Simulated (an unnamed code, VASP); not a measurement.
# One calculation of Te2Mo, two programs

```
Te Mo
1.0
     3.49321    0.00000    0.00000
    -1.74660    3.02521    0.00000
     0.00000    0.00000   37.51612
Te Mo
8 4
Cartesian
  0.4808 2.4976 32.8854
  0.0000 2.0168 8.6976
  1.7466 1.0084 25.2107
  1.7466 1.0084 1.6997
  1.7466 1.0084 28.8186
  1.7466 1.0084 5.3107
  0.0000 2.0168 35.8164
  0.0000 2.0168 12.3054
  0.0000 2.0168 27.0123
  0.0000 2.0168 3.5052
  1.7466 1.0084 34.0109
  1.7466 1.0084 10.5038
```

Alike in both runs: task single point; functional PBEsol; k mesh 9 × 9 × 1; occupations gaussian, width 0.05 eV; no spin polarisation.

|  | VASP | unnamed code |
| --- | --- | --- |
| version | VASP 6.6.1 | unnamed code |
| potentials or method | VASP PAW PBE potentials, release 64 (Te, Mo_sv) | scalar-relativistic, plane waves, PAW |
| plane-wave cutoff (eV) | 520 | 420 |
| valence electrons in the cell | 104 | 184 |

|  | VASP | unnamed code | unnamed code less VASP |
| --- | --- | --- | --- |
| gap on the k mesh at the Fermi level (eV) | none | none | - |
| rms of the force components (eV/Å) | 5.762 | 5.708 | -0.0548 |

VASP's potentials were made for PBE, not for PBEsol, and the unnamed code warns of the same on its side. Atom by atom the forces differ by 0.065 eV/Å (rms over components). A gap of «none» marks a metal or a gap that the smearing closes. VASP's potentials hold 104 valence electrons a cell and the unnamed code's 184, so a difference there can come from the potentials and not from the codes.

Spin-orbit coupling is off throughout.

Time and hardware:

|  | VASP | unnamed code |
| --- | --- | --- |
| wall time | not given | 71 s |
| run on | 1 core | 4 threads |
| processor | AMD EPYC 9R45 (Zen 5) | Intel Xeon Platinum 8259CL (Skylake/Cascade Lake) |
| launch command | `mpirun -np 1 vasp_std > vasp.out` | `dft run input.yaml --threads 4 --pin off --max-ram 8192MiB --backend cpu --events-out ev --progress --plain --runs-dir out` |

Each run was timed once on a shared host, so it is rough. A run may also have computed things that aren't shown. The unnamed code was a development build. These times show the scale of the cost.
